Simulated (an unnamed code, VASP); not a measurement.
# One calculation of Si, two programs

```
CELL_PARAMETERS angstrom
3.83213 0.00000 0.00000
-1.91606 3.31872 0.00000
0.00000 0.00000 6.59487
ATOMIC_POSITIONS crystal
Si 0.33333 0.66667 0.00234
Si 0.66667 0.33333 0.50234
Si 0.33333 0.66667 0.37266
Si 0.66667 0.33333 0.87266
```

Change from the starting cell: uniaxial_z strain +4.0%.

Alike in both runs: task single point; functional PBE; k mesh 12 × 12 × 4; occupations fermi-dirac, width 0.02 eV; no spin polarisation.

```csv
,VASP,unnamed code
version,VASP 6.6.1,unnamed code
potentials or method,"VASP PAW PBE potentials, release 64 (Si)","plane waves, PAW"
plane-wave cutoff (eV),520,420
valence electrons in the cell,16,16
```

```csv
,VASP,unnamed code,unnamed code less VASP
pressure (GPa),-2.2,-2.1,+0.07
"traceless stress, the component that is largest in VASP (GPa)",-4.50,-4.48,+0.025
rms of the force components (eV/Å),0.011,0.012,+0.0014
```

Atom by atom the forces differ by 0.001 eV/Å (rms over components).

How long it took:

|  | VASP | unnamed code |
| --- | --- | --- |
| wall time | not given | 1.6 s |
| run on | 1 core | 2 threads |
| processor | AMD EPYC 9R45 (Zen 5) | AMD EPYC 7R13 (Zen 3) |
| launch command | `mpirun -np 1 vasp_std > vasp.out` | `dft run input.yaml --threads 2 --pin off --max-ram 29491MiB --backend cpu --events-out ev --progress --plain --runs-dir out` |

Each time is that of a single run on a shared host, so it is rough. A time includes anything else that the run computed. The unnamed code was a development build. These times show the scale of the cost.
